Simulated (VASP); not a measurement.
**Si16B (a cell with a defect): single point with PBEsol**

The system is Si16B (a cell with a defect).

```
CELL_PARAMETERS angstrom
0.00000 5.43000 5.43000
5.43000 0.00000 5.43000
5.43000 5.43000 0.00000
ATOMIC_POSITIONS crystal
Si 0.99873 0.00393 0.99798
Si 0.12591 0.12186 0.12493
Si 0.99827 0.00416 0.49803
Si 0.12602 0.12163 0.62588
Si 0.00041 0.49287 0.99995
Si 0.12308 0.63015 0.12302
Si 0.00062 0.49255 0.50597
Si 0.11861 0.63320 0.62368
Si 0.49902 0.00411 0.99737
Si 0.62667 0.12196 0.12497
Si 0.49910 0.00424 0.49807
Si 0.62622 0.12195 0.62531
Si 0.50615 0.49295 0.00009
Si 0.62431 0.63312 0.11791
Si 0.50171 0.49575 0.50086
Si 0.62427 0.63326 0.62384
B 0.81266 0.56335 0.81111
```

```yaml
Program: VASP 6.6.1
Task: single point
Functional: PBEsol
Potentials_or_basis: VASP PAW PBE potentials, release 64 (Si, B)
Cutoff: 520 eV
k_mesh: 2 × 2 × 2
Occupations: fermi-dirac, width 0.05 eV
Spin: collinear spin
Starting_moments: "[0.0, 0.0, 0.0, 0.0, 0.0, 0.0, 0.0, 0.0, 0.0, 0.0, 0.0, 0.0, 0.0, 0.0, 0.0, 0.0, 1.0] μB"
```

```yaml
Pressure: 0.8 GPa
Largest_force: 0.019 eV/Å
Net_moment: 0.00 μB per cell
Valence_electrons_inside_the_program's_atomic_spheres: Si 1.70, 1.67 (each value once); B 1.67
```

Forces on the atoms (eV/Å):
```
Si  -0.003  0.004 -0.002
Si   0.006  0.011  0.006
Si  -0.005  0.005  0.012
Si  -0.011 -0.002  0.004
Si  -0.003 -0.015  0.001
Si  -0.004  0.002  0.003
Si   0.016 -0.002  0.001
Si  -0.001  0.000 -0.015
Si   0.012  0.005 -0.005
Si   0.006 -0.005 -0.011
Si  -0.005 -0.011 -0.006
Si   0.003 -0.004  0.003
Si   0.000 -0.002  0.019
Si  -0.018 -0.002 -0.002
Si   0.004 -0.001 -0.002
Si   0.000  0.013  0.000
B    0.003  0.004 -0.006
```

Stress tensor (GPa, compression positive):
```
 0.81 -0.91  0.91
-0.91  0.81 -0.91
 0.91 -0.91  0.80
```

Levels at points of the mesh, in eV from the Fermi level:
Spin up:
```tsv
k point	band 29	band 30	band 31	band 32	band 33	band 34	band 35	band 36	band 37	band 38
(0.00, 0.00, 0.00)	-1.47	-1.47	-1.17	-0.33	-0.33	-0.32	0.31	0.31	0.35	0.35
(0.50, 0.00, 0.00)	-1.44	-1.29	-1.11	-1.02	-0.58	0.01	0.26	1.03	1.15	1.15
(0.00, 0.50, 0.00)	-1.43	-1.14	-1.13	-1.08	-1.08	0.31	1.11	1.12	1.14	1.14
(0.00, 0.00, 0.50)	-1.44	-1.29	-1.11	-1.02	-0.58	0.01	0.26	1.02	1.15	1.15
(0.50, 0.50, 0.50)	-1.44	-1.29	-1.11	-1.02	-0.58	0.01	0.26	1.02	1.15	1.15
(0.50, 0.50, 0.00)	-1.91	-1.64	-1.61	-1.61	-0.32	-0.01	0.63	1.38	1.56	1.90
(0.00, 0.50, 0.50)	-1.90	-1.64	-1.62	-1.61	-0.32	-0.01	0.63	1.38	1.56	1.90
(0.50, 0.00, 0.50)	-1.90	-1.64	-1.61	-1.61	-0.32	-0.01	0.63	1.38	1.56	1.90
```
Spin down:
```
           k point  band 29  band 30  band 31  band 32  band 33  band 34  band 35  band 36  band 37  band 38
(0.00, 0.00, 0.00)    -1.47    -1.47    -1.17    -0.33    -0.33    -0.32     0.31     0.31     0.35     0.35
(0.50, 0.00, 0.00)    -1.44    -1.29    -1.11    -1.02    -0.58     0.01     0.26     1.03     1.15     1.15
(0.00, 0.50, 0.00)    -1.43    -1.14    -1.13    -1.08    -1.08     0.31     1.11     1.12     1.14     1.14
(0.00, 0.00, 0.50)    -1.44    -1.29    -1.11    -1.02    -0.58     0.01     0.26     1.02     1.15     1.15
(0.50, 0.50, 0.50)    -1.44    -1.29    -1.11    -1.02    -0.58     0.01     0.26     1.02     1.15     1.15
(0.50, 0.50, 0.00)    -1.91    -1.64    -1.61    -1.61    -0.32    -0.01     0.63     1.38     1.56     1.90
(0.00, 0.50, 0.50)    -1.90    -1.64    -1.62    -1.61    -0.32    -0.01     0.63     1.38     1.56     1.90
(0.50, 0.00, 0.50)    -1.90    -1.64    -1.61    -1.61    -0.32    -0.01     0.63     1.38     1.56     1.90
```

Wall time 9.3 min on 1 thread of Intel Xeon 8481C (shared host), peak memory 0.71 GiB.

Caveat: the k points lie up to 0.50 Å⁻¹ apart; the PAW data sets were made with another functional, which shifts forces and pressure a little.
